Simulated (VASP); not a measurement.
# FeSi (P2_13) in VASP: a series of runs

FeSi is run at these levels: PBE+D3(BJ); tasks: single point, relaxation of cell and atoms.

Everything below comes from runs of VASP 6.6.1. Logs are shortened: lines on timing, memory, paths and dates and some standing lists are left out, and cuts for length are marked.

## 1. The cell of the first run

It takes space group P2_13 (No. 198, cubic). Conventional cell: a = 4.402 Å, b = 4.402 Å, c = 4.402 Å, α = 90.00°, β = 90.00°, γ = 90.00°. Fe (site symmetry 3) has 7 Si at 2.26 to 2.47 Å and 6 Fe at 2.70 Å within 3.0 Å. Si (site symmetry 3) has 7 Fe at 2.26 to 2.47 Å and 6 Si at 2.73 Å within 3.0 Å.

## 2. Single point, PBE+D3(BJ)

INCAR

```
SYSTEM = FeSi
PREC     = Accurate       ! precision mode
ENCUT    = 520            ! plane-wave cutoff, eV
EDIFF    = 1E-6           ! SCF threshold, eV
ISMEAR   = 0              ! smearing method
SIGMA    = 0.01           ! smearing width, eV
LREAL    = .FALSE.        ! projectors in reciprocal space
LASPH    = .TRUE.         ! aspherical terms in the spheres
NELM     = 80             ! most SCF steps
ALGO     = Normal         ! electronic algorithm
ISIF     = 2              ! what is computed and relaxed
LWAVE    = .FALSE.        ! write WAVECAR
LCHARG   = .FALSE.        ! write CHGCAR
GGA      = PE             ! functional
IVDW     = 12             ! dispersion correction
NBANDS   = 34             ! bands
```

KPOINTS

```
regular mesh
0
G
  8 8 8
  0 0 0
```

POSCAR

```
FeSi
1.0
    4.4015082992      0.0000000000      0.0000000000
    0.0000000000      4.4015082992      0.0000000000
    0.0000000000      0.0000000000      4.4015082992
Fe Si
4 4
Direct
    0.1372997071      0.1372997071      0.1372997071
    0.3627002929      0.8627002929      0.6372997071
    0.6372997071      0.3627002929      0.8627002929
    0.8627002929      0.6372997071      0.3627002929
    0.8413027952      0.8413027952      0.8413027952
    0.6586972048      0.1586972048      0.3413027952
    0.3413027952      0.6586972048      0.1586972048
    0.1586972048      0.3413027952      0.6586972048
```

Potentials or basis: VASP PAW PBE potentials, release 64 (Fe, Si).

Launch:

```
$ cat potpaw_PBE.64/Fe/POTCAR potpaw_PBE.64/Si/POTCAR > POTCAR
$ mpirun -np 1 vasp_std > vasp.out
```

OUTCAR:

```text
SYSTEM = FeSi
   PREC = Accurate
   ENCUT = 520
   EDIFF = 1E-6
   ISMEAR = 0
   LREAL = .FALSE.
   LASPH = .TRUE.
   NELM = 80
   ISIF = 2
   GGA = PE
   IVDW = 12
 IVDW          = 12

 ion  position               nearest neighbor table
   1  0.137  0.137  0.137-   5 2.26   6 2.29   7 2.29   8 2.29   7 2.47   8 2.47   6 2.47   3 2.70
                             4 2.70   2 2.70   2 2.70   4 2.70   3 2.70
   2  0.363  0.863  0.637-   6 2.26   5 2.29   7 2.29   8 2.29   7 2.47   8 2.47   5 2.47   1 2.70
                             1 2.70   3 2.70   3 2.70   4 2.70   4 2.70
   3  0.637  0.363  0.863-   7 2.26   6 2.29   5 2.29   8 2.29   8 2.47   6 2.47   5 2.47   1 2.70
                             4 2.70   2 2.70   2 2.70   4 2.70   1 2.70
   4  0.863  0.637  0.363-   8 2.26   6 2.29   7 2.29   5 2.29   6 2.47   5 2.47   7 2.47   1 2.70
                             3 2.70   2 2.70   1 2.70   2 2.70   3 2.70
   5  0.841  0.841  0.841-   1 2.26   2 2.29   3 2.29   4 2.29   3 2.47   4 2.47   2 2.47   6 2.73
                             7 2.73   8 2.73   6 2.73   8 2.73   7 2.73
   6  0.659  0.159  0.341-   2 2.26   1 2.29   3 2.29   4 2.29   3 2.47   4 2.47   1 2.47   8 2.73
                             5 2.73   5 2.73   7 2.73   7 2.73   8 2.73
   7  0.341  0.659  0.159-   3 2.26   2 2.29   1 2.29   4 2.29   4 2.47   2 2.47   1 2.47   8 2.73
                             5 2.73   8 2.73   6 2.73   6 2.73   5 2.73
   8  0.159  0.341  0.659-   4 2.26   2 2.29   3 2.29   1 2.29   2 2.47   1 2.47   3 2.47   7 2.73
                             5 2.73   7 2.73   5 2.73   6 2.73   6 2.73

  LATTYP: Found a simple cubic cell.
 ALAT       =     4.4015082992

  Lattice vectors:

 A1 = (   4.4015082992,   0.0000000000,   0.0000000000)
 A2 = (   0.0000000000,   4.4015082992,   0.0000000000)
 A3 = (   0.0000000000,   0.0000000000,   4.4015082992)

Analysis of symmetry for initial positions (statically):
=====================================================================
 Subroutine PRICEL returns:
 Original cell was already a primitive cell.

 Routine SETGRP: Setting up the symmetry group for a
 simple cubic supercell.

 Subroutine GETGRP returns: Found 12 space group operations
 (whereof  3 operations were pure point group operations)
 out of a pool of 48 trial point group operations.

The static configuration has the point symmetry C_3 .
 The point group associated with its full space group is T   .

Analysis of symmetry for dynamics (positions and initial velocities):
=====================================================================
 Subroutine PRICEL returns:
 Original cell was already a primitive cell.

 Routine SETGRP: Setting up the symmetry group for a
 simple cubic supercell.

 Subroutine GETGRP returns: Found 12 space group operations
 (whereof  3 operations were pure point group operations)
 out of a pool of 48 trial point group operations.

The dynamic configuration has the point symmetry C_3 .
 The point group associated with its full space group is T   .

 Subroutine INISYM returns: Found 12 space group operations
 (whereof  3 operations are pure point group operations),
 and found     1 'primitive' translations

----------------------------------------------------------------------------------------

                                     Primitive cell

  volume of cell :      85.2716

  direct lattice vectors                    reciprocal lattice vectors
     4.401508299  0.000000000  0.000000000     0.227194846  0.000000000  0.000000000
     0.000000000  4.401508299  0.000000000     0.000000000  0.227194846  0.000000000
     0.000000000  0.000000000  4.401508299     0.000000000  0.000000000  0.227194846

  length of vectors
     4.401508299  4.401508299  4.401508299     0.227194846  0.227194846  0.227194846

  position of ions in fractional coordinates (direct lattice)
     0.137299707  0.137299707  0.137299707
     0.362700293  0.862700293  0.637299707
     0.637299707  0.362700293  0.862700293
     0.862700293  0.637299707  0.362700293
     0.841302795  0.841302795  0.841302795
     0.658697205  0.158697205  0.341302795
     0.341302795  0.658697205  0.158697205
     0.158697205  0.341302795  0.658697205

  ion indices of the primitive-cell ions
   primitive index   ion index
                 1           1
                 2           2
                 3           3
                 4           4
                 5           5
                 6           6
                 7           7
                 8           8

----------------------------------------------------------------------------------------

 KPOINTS: regular mesh

Automatic generation of k-mesh.
 Grid dimensions read from file:
 generate k-points for:    8    8    8

 Generating k-lattice:

  Cartesian coordinates                     Fractional coordinates (reciprocal lattice)
     0.028399356  0.000000000  0.000000000     0.125000000  0.000000000  0.000000000
     0.000000000  0.028399356  0.000000000     0.000000000  0.125000000  0.000000000
     0.000000000  0.000000000  0.028399356     0.000000000  0.000000000  0.125000000

  Length of vectors
     0.028399356  0.028399356  0.028399356

  Shift w.r.t. Gamma in fractional coordinates (k-lattice)
     0.000000000  0.000000000  0.000000000

 Subroutine IBZKPT returns following result:
 ===========================================

 Found     45 irreducible k-points:

 Following reciprocal coordinates:
            Coordinates               Weight
  0.000000  0.000000  0.000000      1.000000
  0.125000  0.000000  0.000000      6.000000
  0.250000  0.000000  0.000000      6.000000
  0.375000  0.000000  0.000000      6.000000
  0.500000  0.000000  0.000000      3.000000
  0.125000  0.125000  0.000000     12.000000
[... 16 lines left out ...]
  0.250000  0.125000  0.125000     24.000000
  0.375000  0.125000  0.125000     24.000000
 [... further k-points ...]
   k-points           NKPTS =     45   k-points in BZ     NKDIM =     45   number of bands    NBANDS=     34
   number of dos      NEDOS =    301   number of ions     NIONS =      8
   total plane-waves  NPLWV =  46656
   dimension x,y,z NGX =    36 NGY =   36 NGZ =   36
   dimension x,y,z NGXF=    72 NGYF=   72 NGZF=   72
   ions per type =               4   4
   NGX,Y,Z   is equivalent  to a cutoff of  13.60, 13.60, 13.60 a.u.
   NGXF,Y,Z  is equivalent  to a cutoff of  27.19, 27.19, 27.19 a.u.
 SYSTEM =  FeSi
   PREC   = accura    normal or accurate (medium, high low for compatibility)
   ISTART =      0    job   : 0-new  1-cont  2-samecut
   ICHARG =      2    charge: 1-file 2-atom 10-const
   ISPIN  =      1    spin polarized calculation?
   LNONCOLLINEAR =      F non collinear calculations
   LSORBIT =      F    spin-orbit coupling
   LASPH  =      T    aspherical Exc in radial PAW
   ENCUT  =  520.0 eV  38.22 Ry    6.18 a.u.   8.18  8.18  8.18*2*pi/ulx,y,z
   NELM   =     80;   NELMIN=  2; NELMDL= -5     # of ELM steps
   EDIFF  = 0.1E-05   stopping-criterion for ELM
   LREAL  =      F    real-space projection
   EDIFFG = 0.1E-04   stopping-criterion for IOM
   NSW    =      0    number of steps for IOM
   IBRION =     -1    ionic relax: 0-MD 1-quasi-New 2-CG
   NFREE  =      0    steps in history (QN), initial steepest desc. (CG)
   ISIF   =      2    stress and relaxation
   ISYM   =      2    0-nonsym 1-usesym 2-fastsym
   POTIM  = 0.5000    time-step for ionic-motion
   TEBEG  =    0.0;   TEEND  =   0.0 temperature during run
   PSTRESS=    0.0 pullay stress
   NELECT =      48.0000    total number of electrons
   NUPDOWN=      -1.0000    fix difference up-down
   EMIN   =  10.00;   EMAX   =-10.00  energy-range for DOS
   EFERMI =   0.00;   METHOD = LEGACY
   ISMEAR =     0;   SIGMA  =   0.01  broadening in eV -4-tet -1-fermi 0-gaus
   EFERMI_NEDOS =   21; number of points for ismear=-14 and -15
   IALGO  =     38    algorithm
   IMIX   =      4    mixing-type and parameters
     AMIX     =   0.40;   BMIX     =  1.00
     AMIX_MAG =   1.60;   BMIX_MAG =  1.00
  volume/ion in A,a.u.               =      10.66        71.93
  Fermi-wavevector in a.u.,A,eV,Ry     =   1.351721  2.554382 24.859879  1.827150
  Thomas-Fermi vector in A             =   2.479119
   LORBIT       =      0    0 simple, 1 ext, 2 COOP (PROOUT), +10 PAW based schemes
   GGA     = PE    functional components
   LHFCALC =     F    Hartree Fock is set to
   AEXX    =    0.0000 exact exchange contribution
   IVDW    =    12    specifies the selected vdW correction
   LEPSILON=     F    determine dielectric tensor
   LRPA    =     F    only Hartree local field effects (RPA)
 non-spin polarized calculation
 Gauss-broadening in eV      SIGMA  =   0.01
  energy-cutoff  :      520.00
  volume of cell :       85.27
 maximum number of plane-waves:      2320
 NGX is ok and might be reduce to    36

 number of electron      48.0000003 magnetization

 Free energy of the ion-electron system (eV)
  ---------------------------------------------------
  ext. energy  EPLUGINS =         0.00000000
  ---------------------------------------------------
  free energy    TOTEN  =       -58.71925847 eV

  energy without entropy =      -58.71925847  energy(sigma->0) =      -58.71925847

 E-fermi :  10.1818     XC(G=0): -12.9576

 val. band max:       10.1391389863   @ k =  -0.1250   0.3750   0.0000
 cond. band min:      10.2987623982   @ k =   0.3750   0.1250   0.1250
 fundamental gap:      0.1596234119
 Fermi energy:        10.1818032972

 k-point     1 :       0.0000    0.0000    0.0000
  band No.  band energies     occupation
      1      -3.3589      2.00000
      2       2.1037      2.00000
      3       2.1037      2.00000
      4       2.1037      2.00000
      5       4.9546      2.00000
      6       4.9546      2.00000
[... 26 lines left out ...]
     33      14.5892      0.00000
     34      14.5892      0.00000

 k-point     2 :       0.1250    0.0000    0.0000
  band No.  band energies     occupation
      1      -3.2399      2.00000
      2       1.3296      2.00000
      3       2.1726      2.00000
      4       2.6833      2.00000
      5       4.4767      2.00000
      6       5.0293      2.00000
[... 26 lines left out ...]
     33      14.7162      0.00000
     34      14.7759      0.00000

 k-point     3 :       0.2500    0.0000    0.0000
  band No.  band energies     occupation
      1      -2.8872      2.00000
      2       0.3752      2.00000
      3       2.3747      2.00000
      4       3.1555      2.00000
      5       4.1757      2.00000
      6       5.1857      2.00000
[... 26 lines left out ...]
     33      14.9755      0.00000
     34      14.9756      0.00000
[... 704 lines left out ...]
 k-point    23 :       0.2500    0.1250    0.1250
  band No.  band energies     occupation
      1      -2.6554      2.00000
      2       0.4734      2.00000
      3       1.7861      2.00000
      4       3.1048      2.00000
      5       4.1683      2.00000
      6       4.9552      2.00000
[... 26 lines left out ...]
     33      14.7625      0.00000
     34      14.9755      0.00000

 k-point    24 :       0.3750    0.1250    0.1250
  band No.  band energies     occupation
      1      -2.0900      2.00000
      2      -0.4424      2.00000
      3       2.1333      2.00000
      4       3.0913      2.00000
      5       3.9477      2.00000
      6       4.7134      2.00000
[... 26 lines left out ...]
     33      14.5427      0.00000
     34      15.2480      0.00000

 [... further k-points ...]

------------------------ aborting loop because EDIFF is reached ----------------------------------------

 Edisp (eV)   -3.82487

 E8    (eV) :    -1.6344

  FORCE on cell =-STRESS in cart. coord.  units (eV):
  Direction    XX          YY          ZZ          XY          YZ          ZX
  --------------------------------------------------------------------------------------
  -------------------------------------------------------------------------------------
  Total       0.12233     0.12233     0.12233     0.00000     0.00000     0.00000
  in kB       2.29842     2.29842     2.29842     0.00000     0.00000     0.00000
  external pressure =        2.30 kB  Pullay stress =        0.00 kB

 VOLUME and BASIS-vectors are now :
 -----------------------------------------------------------------------------
  energy-cutoff  :      520.00
  volume of cell :       85.27
      direct lattice vectors                 reciprocal lattice vectors
     4.401508299  0.000000000  0.000000000     0.227194846  0.000000000  0.000000000
     0.000000000  4.401508299  0.000000000     0.000000000  0.227194846  0.000000000
     0.000000000  0.000000000  4.401508299     0.000000000  0.000000000  0.227194846

 POSITION                                       TOTAL-FORCE (eV/Angst)
 -----------------------------------------------------------------------------------
      0.60433      0.60433      0.60433         0.023401      0.023401      0.023401
      1.59643      3.79718      2.80508        -0.023401     -0.023401      0.023401
      2.80508      1.59643      3.79718         0.023401     -0.023401     -0.023401
      3.79718      2.80508      1.59643        -0.023401      0.023401     -0.023401
      3.70300      3.70300      3.70300         0.002607      0.002607      0.002607
      2.89926      0.69851      1.50225        -0.002607     -0.002607      0.002607
      1.50225      2.89926      0.69851         0.002607     -0.002607     -0.002607
      0.69851      1.50225      2.89926        -0.002607      0.002607     -0.002607
 -----------------------------------------------------------------------------------
    total drift:                               -0.000001     -0.000001     -0.000000

  FREE ENERGIE OF THE ION-ELECTRON SYSTEM (eV)
  ---------------------------------------------------
  free  energy   TOTEN  =       -62.5441325123 eV

  energy  without entropy=      -62.5441325123  energy(sigma->0) =      -62.54413251
```

It took 4.9 min on 1 thread of Intel Xeon 8259CL, shared host; peak memory 0.23 GiB.

Results:

| Item | Value |
| --- | --- |
| Free energy | -62.5441 eV |
| Pressure | 0.2 GPa |
| Largest force | 0.041 eV/Å |
| Band gap on the k mesh | 0.16 eV (least direct gap 0.17 eV) |
| Dispersion energy per atom | -0.478 eV |

Forces on the atoms (eV/Å):
```
Fe   0.023  0.023  0.023
Fe  -0.023 -0.023  0.023
Fe   0.023 -0.023 -0.023
Fe  -0.023  0.023 -0.023
Si   0.003  0.003  0.003
Si  -0.003 -0.003  0.003
Si   0.003 -0.003 -0.003
Si  -0.003  0.003 -0.003
```

A k mesh can miss the band edges. Spin polarisation is off, so any magnetic state and its effect on volume and gap are missing.

## 3. Relaxation of cell and atoms, PBE+D3(BJ)

This run uses another cell than the first one, of 11.00 Å³/atom.

INCAR

```
  PREC = Accurate
  ENCUT = 600
  EDIFF = 1E-6
  ISMEAR = 0
  SIGMA = 0.01
  LREAL = False
  LASPH = True
  NELM = 80
  ALGO = Normal
  ISIF = 3
  LWAVE = False
  LCHARG = False
  GGA = PE
  IVDW = 12
  IBRION = 2
  NSW = 70
  EDIFFG = -0.005
```

KPOINTS

```
regular mesh
0
Gamma
  8 8 8
```

POSCAR

```
FeSi
1.0
    4.4479696592      0.0000000000      0.0000000000
    0.0000000000      4.4479696592      0.0000000000
    0.0000000000      0.0000000000      4.4479696592
Fe Si
4 4
Direct
    0.1359900669      0.1359900669      0.1359900669
    0.3640099331      0.8640099331      0.6359900669
    0.6359900669      0.3640099331      0.8640099331
    0.8640099331      0.6359900669      0.3640099331
    0.8407102842      0.8407102842      0.8407102842
    0.6592897158      0.1592897158      0.3407102842
    0.3407102842      0.6592897158      0.1592897158
    0.1592897158      0.3407102842      0.6592897158
```

Potentials or basis: VASP PAW PBE potentials, release 64 (Fe, Si).

Launch:

```
$ cat potpaw_PBE.64/Fe/POTCAR potpaw_PBE.64/Si/POTCAR > POTCAR
$ mpirun -np 1 vasp_std > vasp.out
```

It took 21 min on 1 thread of Intel Xeon 8259CL, shared host; peak memory 0.27 GiB.

The run converged. Its results:

* Free energy: -62.5440 eV
* Relaxed volume: 10.66 Å³/atom
* Relaxed cell: a = 4.402 Å, b = 4.402 Å, c = 4.402 Å, α = 90.00°, β = 90.00°, γ = 90.00°
* Space group after relaxing (to 0.1 Å): P2_13 (No. 198)
* Energy gained by relaxing: 7.6 meV/atom
* Ionic steps: 10
* Pressure after relaxing: 0.0 GPa
* Band gap on the k mesh: 0.16 eV (least direct gap 0.17 eV)
* Dispersion energy per atom: -0.478 eV

Forces on the atoms (eV/Å):
```
Fe  -0.001 -0.001 -0.001
Fe   0.001  0.001 -0.001
Fe  -0.001  0.001  0.001
Fe   0.001 -0.001  0.001
Si  -0.001 -0.001 -0.001
Si   0.001  0.001 -0.001
Si  -0.001  0.001  0.001
Si   0.001 -0.001  0.001
```

The path:
| step | energy change (eV) | largest force (eV/Å) | pressure (GPa) | volume (Å³) |
| --- | --- | --- | --- | --- |
| 1 | 0.0000 | 0.0315 | -6.84 | 88.00 |
| 2 | 0.0492 | 0.3213 | 10.71 | 82.15 |
| 3 | -0.0562 | 0.1493 | -0.03 | 85.46 |
| 4 | -0.0562 | 0.1518 | 0.12 | 85.41 |
| 5 | -0.0595 | 0.0722 | 0.16 | 85.33 |
| 6 | -0.0605 | 0.0092 | 0.17 | 85.26 |
| 7 | -0.0605 | 0.0050 | 0.10 | 85.25 |
| 8 | -0.0605 | 0.0026 | 0.13 | 85.25 |
| 9 | -0.0605 | 0.0060 | -0.16 | 85.35 |
| 10 | -0.0605 | 0.0026 | 0.01 | 85.29 |

Final structure:
```
CELL_PARAMETERS angstrom
4.40181 0.00000 0.00000
0.00000 4.40181 0.00000
0.00000 0.00000 4.40181
ATOMIC_POSITIONS crystal
Fe 0.13772 0.13772 0.13772
Fe 0.36228 0.86228 0.63772
Fe 0.63772 0.36228 0.86228
Fe 0.86228 0.63772 0.36228
Si 0.84140 0.84140 0.84140
Si 0.65860 0.15860 0.34140
Si 0.34140 0.65860 0.15860
Si 0.15860 0.34140 0.65860
```

Levels at points of the mesh, in eV from the valence-band top:
```csv
k point,band 20,band 21,band 22,band 23,band 24,band 25,band 26,band 27,band 28,band 29
"(0.00, 0.00, 0.00)",-0.30,-0.30,-0.30,-0.05,-0.05,0.69,0.69,0.69,3.18,3.18
"(0.50, 0.00, 0.00)",-1.30,-0.40,-0.40,-0.01,-0.01,0.19,0.19,1.78,1.78,2.35
"(0.50, 0.50, 0.00)",-1.32,-1.06,-1.06,-0.38,-0.38,0.66,0.66,1.36,1.36,2.84
"(0.50, 0.50, 0.50)",-0.76,-0.71,-0.71,-0.71,-0.71,0.51,0.51,0.51,0.51,5.85
```
